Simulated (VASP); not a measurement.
Set up this calculation in VASP 6.6.1, as the native input.

```yaml
Task: relaxation of the atoms
Functional: PBE
Potentials_or_basis: VASP PAW PBE potentials, release 64 (W_sv, S)
Cutoff: 520 eV
k_mesh: 9 × 9 × 1
Occupations: gaussian, width 0.1 eV
Spin: no spin polarisation
Dipole_correction: yes
Atoms_held_fixed_from_0: "[0, 1, 2]"
Further_INCAR_settings: ALGO = Fast; EDIFF = 1e-06; IBRION = 2; EDIFFG = -0.025; NSW = 36
Atoms_held_along_some_axes_from_0: atom 3 along a and b
```

The structure of W3S lies in POSCAR:

```
W3S
1.0
    2.8545944806      0.0000000000      0.0000000000
   -1.4272972403      2.4721513377      0.0000000000
    0.0000000000      0.0000000000     20.1971108355
W S
3 1
Selective dynamics
Direct
    0.6666666667      0.3333333333      0.1980481284  F F F
    0.3333333333      0.6666666667      0.3143337982  F F F
    0.0000000000      0.0000000000      0.4306116309  F F F
    0.0000000000      0.1666666667      0.5425155130  F F T
```

The input as run:

INCAR

```
  ALGO = Fast
  DIPOL = 0.5 0.5 0.371
  EDIFF = 1E-6
  EDIFFG = -0.025
  ENCUT = 520
  GGA = PE
  IBRION = 2
  IDIPOL = 3
  ISIF = 2
  ISMEAR = 0
  LASPH = True
  LCHARG = False
  LDIPOL = True
  LREAL = False
  LWAVE = False
  NELM = 100
  NSW = 36
  PREC = Accurate
  SIGMA = 0.1
```

KPOINTS

```
k-points
0
Gamma
  9 9 1
```

Potentials or basis: VASP PAW PBE potentials, release 64 (W_sv, S).

Launch:

```console
$ cat potpaw_PBE.64/W_sv/POTCAR potpaw_PBE.64/S/POTCAR > POTCAR
$ mpirun -np 1 vasp_std > vasp.out
```

It gave:

- Energy gained by relaxing: 1.7 meV/atom
- Ionic steps: 3
- Band gap on the k mesh: zero (bands 24 and 25 overlap by 0.87 eV)

Caveat: spin-orbit coupling is left out, which moves the levels of the heavy elements.

Run time: 12 min on 1 thread of Oxide Virtual Turin-like Processor, with other jobs on the host, peak memory 0.34 GiB.
